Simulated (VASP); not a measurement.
Input of a VASP 6.6.1 run:

The input INCAR:

```
ALGO = Normal
EDIFF = 1E-6
ENCUT = 520
GGA = RP
ISIF = 2
ISMEAR = -1
LASPH = T
LCHARG = F
LREAL = F
LWAVE = F
NBANDS = 26
NELM = 80
PREC = Accurate
SIGMA = 0.1
```

Contents of KPOINTS:

```
k-points
0
Gamma
  4 4 3
```

File POSCAR:

```
ZnAs2I2
1.0
    4.9578390000      0.0000000000      0.0000000000
   -2.4789200000      4.2936170000      0.0000000000
    0.0000000000      0.0000000000      7.9489920000
I As Zn
2 2 1
Direct
    0.3333000000      0.6667000000      0.3694400000
    0.6667000000      0.3333000000      0.6305600000
    0.3333000000      0.6667000000      0.7679300000
    0.6667000000      0.3333000000      0.2320700000
    0.0000000000      0.0000000000      0.0000000000
```

Potentials or basis: VASP PAW PBE potentials, release 64 (I, As, Zn).

Run with:

```console
$ cat potpaw_PBE.64/I/POTCAR potpaw_PBE.64/As/POTCAR potpaw_PBE.64/Zn/POTCAR > POTCAR
$ mpirun -np 1 vasp_std > vasp.out
```

Q: Predict the largest force.

A: 1.059 eV/Å.

Q: Estimate the pressure.

A: -0.5 GPa.

Q: What does it give for the band gap on the k mesh?

A: Zero (bands 18 and 19 overlap by 0.39 eV).

Forces in eV/Å, atoms in the order of the input:
```
I   -0.001  0.001 -1.059
I    0.001 -0.001  1.059
As  -0.002  0.001  0.497
As   0.002 -0.001 -0.497
Zn   0.000  0.000  0.000
```

Caveat: the k points lie up to 0.37 Å⁻¹ apart; the PAW data sets were made with another functional, which shifts forces and pressure a little; spin-orbit coupling is left out, which moves the levels of the heavy elements.

Run time: the RPBE single point behind this (5 atoms in its input) took 81 s of wall time on one MPI rank of AMD EPYC 7R13 (Zen 3). The host was shared, so the time is rough.
